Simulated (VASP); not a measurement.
# SiO2: relaxation of cell and atoms with PBE

The system is SiO2.

```
Si O
1.0
     4.23593    0.00000    0.00000
     0.00000    4.23593    0.00000
     0.00000    0.00000    2.69059
Si O
2 4
Direct
  0.00000 0.00000 0.50000
  0.50000 0.50000 0.00000
  0.30696 0.30696 0.50000
  0.19304 0.80696 0.00000
  0.69304 0.69304 0.50000
  0.80696 0.19304 0.00000
```

```
Program                : VASP 6.6.1
Task                   : relaxation of cell and atoms
Functional             : PBE
Potentials or basis    : VASP PAW PBE potentials, release 64 (Si, O)
Cutoff                 : 600 eV
k mesh                 : 6 × 6 × 8
Occupations            : gaussian, width 0.01 eV
Spin                   : no spin polarisation
Dipole correction      : no
Further INCAR settings : ALGO = Normal; EDIFF = 1e-07; IBRION = 2; EDIFFG = -0.001; NSW = 80; ISIF = 3
```

```
Relaxed volume                        : 8.03 Å³/atom
Relaxed cell                          : a = 4.231 Å, b = 4.231 Å, c = 2.693 Å, α = 90.00°, β = 90.00°, γ = 90.00°
Space group after relaxing (to 0.1 Å) : P4_2/mnm (No. 136)
Energy gained by relaxing             : 0.0 meV/atom
Ionic steps                           : 5
Pressure after relaxing               : 0.0 GPa
Band gap on the k mesh                : 5.04 eV
```

Step by step:
```csv
step,energy change (eV),largest force (eV/Å),pressure (GPa),volume (Å³)
1,0.0000,0.0151,-0.26,48.28
2,-0.0002,0.0155,0.16,48.19
3,-0.0002,0.0156,0.18,48.18
4,-0.0002,0.0131,-0.14,48.21
5,-0.0002,0.0002,0.01,48.20
```

Final structure:
```xyz
6
Lattice="4.2309 0.0000 0.0000 0.0000 4.2309 0.0000 0.0000 0.0000 2.6926" Properties=species:S:1:pos:R:3 pbc="T T T"
Si    0.0000    4.2309    1.3463
Si    2.1154    2.1154    0.0000
O     1.2978    1.2978    1.3463
O     0.8176    3.4132    0.0000
O     2.9331    2.9331    1.3463
O     3.4132    0.8176    0.0000
```

Levels at points of the mesh, in eV from the valence-band top:
| k point | band 13 | band 14 | band 15 | band 16 | band 17 | band 18 | band 19 | band 20 |
| --- | --- | --- | --- | --- | --- | --- | --- | --- |
| (0.00, 0.00, 0.00) | -2.50 | -0.85 | -0.85 | 0.00 | 5.04 | 6.59 | 8.27 | 8.27 |
| (0.50, 0.00, 0.00) | -2.62 | -2.62 | -1.04 | -1.04 | 7.30 | 7.30 | 8.87 | 8.87 |
| (0.50, 0.50, 0.00) | -2.55 | -2.55 | -2.17 | -2.17 | 7.02 | 7.02 | 9.77 | 9.77 |
| (0.00, 0.00, 0.50) | -2.89 | -2.89 | -2.57 | -2.57 | 8.65 | 8.65 | 12.25 | 12.25 |
| (0.50, 0.00, 0.50) | -2.21 | -2.21 | -1.67 | -1.67 | 8.44 | 8.44 | 9.46 | 9.46 |
| (0.50, 0.50, 0.50) | -1.72 | -1.72 | -1.47 | -1.47 | 6.81 | 6.81 | 10.72 | 10.72 |

It took 2.1 min on 1 thread of Intel Xeon 8481C, with other jobs on the host, peak memory 0.2 GiB.

A k mesh can miss the band edges.
